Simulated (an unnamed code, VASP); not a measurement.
**NbTe3 in VASP and in the unnamed code**

```
Nb Te
1.0
     6.94037    0.00000    0.00000
    -3.47019    6.01054    0.00000
     0.00000    0.00000    5.57072
Nb Te
2 6
Direct
  0.33333 0.66667 0.25000
  0.66667 0.33333 0.75000
  0.83300 0.66600 0.25000
  0.16700 0.83300 0.75000
  0.33400 0.16700 0.25000
  0.16700 0.33400 0.75000
  0.83300 0.16700 0.25000
  0.66600 0.83300 0.75000
```

Alike in both runs: task single point; functional PBE; k mesh 3 × 3 × 4; occupations gaussian, width 0.1 eV; no spin polarisation.

|  | VASP | unnamed code |
| --- | --- | --- |
| version | VASP 6.6.1 | unnamed code |
| potentials or method | VASP PAW PBE potentials, release 64 (Nb_sv, Te) | scalar-relativistic, plane waves, PAW |
| plane-wave cutoff (eV) | 520 | 420 |
| valence electrons in the cell | 62 | 122 |

|  | VASP | unnamed code | unnamed code less VASP |
| --- | --- | --- | --- |
| gap on the k mesh at the Fermi level (eV) | none | none | - |
| pressure (GPa) | -8.6 | -8.5 | +0.07 |
| traceless stress, the component that is largest in VASP (GPa) | -1.61 | -1.61 | -0.001 |
| rms of the force components (eV/Å) | 0.747 | 0.748 | +0.0006 |

Atom by atom the forces differ by 0.001 eV/Å (rms over components). A gap of «none» marks a metal or a gap that the smearing closes. VASP's potentials hold 62 valence electrons a cell and the unnamed code's 122, so a difference there can come from the potentials and not from the codes.

Spin-orbit coupling is off throughout.

Time and hardware:

- unnamed code: 11 s of wall time on 1 thread of an AMD EPYC 7R43 (Zen 3), started by `dft run input.yaml --threads 1 --pin off --max-ram 2560MiB --backend cpu --events-out ev --progress --plain --runs-dir out`.

Each run was timed once on a host shared with other jobs, which can slow it. A time includes anything else that the run computed. The unnamed code was a development build.
